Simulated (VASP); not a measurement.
CsH:

```
Cs H
1.0
     0.00000    3.18920    3.18920
     3.18920    0.00000    3.18920
     3.18920    3.18920    0.00000
Cs H
1 1
Direct
  0.00000 0.00000 0.00000
  0.50000 0.50000 0.50000
```

Base run:

| Property | Result |
| --- | --- |
| Program | VASP 6.6.1 |
| Functional | HSE06 |
| Potentials or basis | VASP PAW PBE potentials, release 64 (Cs_sv, H) |
| Cutoff | 520 eV |
| k mesh | 6 × 6 × 6 |
| Occupations | gaussian, width 0.01 eV |
| Spin | no spin polarisation |

Its results: band gap on the k mesh 3.25 eV; pressure 0.1 GPa.

The run is repeated on the same cell with these changes: functional from HSE06 to PBE0; further incar settings from ALGO = Normal; EDIFF = 1e-06; NBANDS = 12 to ALGO = Normal; EDIFF = 1e-07; NBANDS = 12. What comes out?

Band gap on the k mesh 3.96 eV; pressure 0.1 GPa.

Caveats: the PAW data sets were made with another functional, which shifts forces and pressure a little; spin-orbit coupling is left out, which moves the levels of the heavy elements.

A k mesh can miss the band edges.

Wall time of the runs with 2 atoms in the input: PBE0 single point, 55 min; HSE06 single point, 61 min. They ran on one MPI rank of AMD EPYC 7R43 (Zen 3). Launch command: `mpirun -np 1 vasp_std > vasp.out`. Each time covers all that its run computed. The hosts were shared, so the times are rough.
